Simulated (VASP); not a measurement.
Input of a VASP 6.6.1 run:

The input INCAR:

```
SYSTEM = Mn
PREC = Accurate ; ENCUT = 520
EDIFF = 1E-6 ; ISMEAR = -1
SIGMA = 0.1 ; LREAL = .False.
LASPH = .True. ; NELM = 80
ALGO = Normal ; ISIF = 2
LWAVE = .False. ; LCHARG = .False.
GGA = RE ; NBANDS = 12
```

File KPOINTS:

```
regular mesh
0
Gamma
  15 15 15
  0 0 0
```

Contents of POSCAR:

```
Mn
1.0
    2.2663197247      0.0000000000      0.0000000000
    0.0000000000      2.2663197247      0.0000000000
    0.0000000000      0.0000000000      2.2663197247
Mn
1
Direct
    0.0000000000      0.0000000000      0.0000000000
```

Potentials or basis: VASP PAW PBE potentials, release 64 (Mn_pv).

Launch:

```bash
$ cat potpaw_PBE.64/Mn_pv/POTCAR > POTCAR
$ mpirun -np 1 vasp_std > vasp.out
```

Task: Predict the pressure.

Result: 9.2 GPa.

Caveat: the PAW data sets were made with another functional, which shifts forces and pressure a little; the run has no spin polarisation. Spin polarisation is off, so any magnetic state and its effect on volume and gap are missing.

Run time: the revPBE single point behind this took 9.1 s (wall time) on one MPI rank of Intel Xeon Platinum 8488C (Sapphire Rapids). The host was shared with other jobs.
